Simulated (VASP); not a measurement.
Input of a VASP 6.6.1 run:

File INCAR:

```
SYSTEM = Co
PREC = Accurate
ENCUT = 600
EDIFF = 1E-7
ISMEAR = -1
SIGMA = 0.05
LREAL = .FALSE.
LASPH = .TRUE.
NELM = 150
ALGO = Normal
ISIF = 3
LWAVE = .FALSE.
LCHARG = .FALSE.
ISPIN = 2
MAGMOM = 2 2
LORBIT = 11
LMAXMIX = 4
GGA = PE
IBRION = 2
NSW = 80
EDIFFG = -0.02
PSTRESS = 100.0
```

Contents of KPOINTS:

```
regular mesh
0
G
  12 12 7
  0 0 0
```

The input POSCAR:

```
Co
1.0
    2.4719999032      0.0000000000      0.0000000000
   -1.2359999516      2.1408147143      0.0000000000
    0.0000000000      0.0000000000      4.0211440800
Co
2
Direct
    0.6666666667      0.3333333333      0.7500000000
    0.3333333333      0.6666666667      0.2500000000
```

Potentials or basis: VASP PAW PBE potentials, release 64 (Co).

Command:

```sh
$ cat potpaw_PBE.64/Co/POTCAR > POTCAR
$ mpirun -np 1 vasp_std > vasp.out
```

**Question.** Estimate the net moment.

**Answer.** 3.13 μB per cell.

**Question.** Estimate the relaxed volume.

**Answer.** 10.36 Å³/atom.

The path:
```
step  energy change (eV)  largest force (eV/Å)  pressure (GPa)  volume (Å³)
   1              0.0000                0.0000            3.81        21.28
   2              0.0840                0.0000           19.01        20.04
   3              0.0235                0.0000           10.12        20.71
   4              0.0242                0.0000           10.25        20.70
   5              0.0233                0.0000           10.15        20.72
```

Caveat: the cell is relaxed towards a set pressure, so the run minimises the enthalpy, not the energy.

The PBE cell relaxation behind this (2 atoms in its input) took 71 s on one MPI rank of AMD EPYC 9R45 (Zen 5). The host was shared with other jobs.
